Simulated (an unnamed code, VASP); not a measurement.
## C in VASP and in the unnamed code

```
C
1.0
     2.46494    0.00000    0.00000
    -1.23247    2.13470    0.00000
     0.00000    0.00000    6.73437
C
4
Direct
  0.00000 0.00000 0.75000
  0.00000 0.00000 0.25000
  0.33333 0.66667 0.75000
  0.66667 0.33333 0.25000
```

Alike in both runs: task relaxation of cell and atoms; functional PBE; dispersion D3(BJ); k mesh 24 × 24 × 6; occupations fermi-dirac, width 0.15 eV; no spin polarisation.

|  | VASP | unnamed code |
| --- | --- | --- |
| version | VASP 6.6.1 | unnamed code |
| potentials or method | VASP PAW PBE potentials, release 64 (C) | scalar-relativistic, plane waves, PAW |
| plane-wave cutoff (eV) | 600 | 420 |
| valence electrons in the cell | 16 | 16 |

```tsv
	VASP	unnamed code	unnamed code less VASP
gap on the k mesh at the Fermi level, each at its own relaxed structure (eV)	none	none	-
relaxed volume (Å³/atom)	8.78	8.86	+0.081
relaxed length of the cell vector where the two differ most in proportion (Å)	6.674	6.737	+0.0631
```

A gap of «none» marks a metal or a gap that the smearing closes.

Time and hardware:

|  | VASP | unnamed code |
| --- | --- | --- |
| wall time | not given | 15 s |
| run on | 1 core | 2 threads |
| processor | Intel Xeon Platinum 8488C (Sapphire Rapids) | Intel Xeon Platinum 8259CL (Skylake/Cascade Lake) |
| launch command | `mpirun -np 1 vasp_std > vasp.out` | `dft run input.yaml --threads 2 --pin off --max-ram 5120MiB --backend cpu --events-out ev --progress --plain --runs-dir out` |

Each time is that of a single run on a shared host, so it is rough. The unnamed code's time covers its whole relaxation, of 3 steps. The unnamed code was a development build.
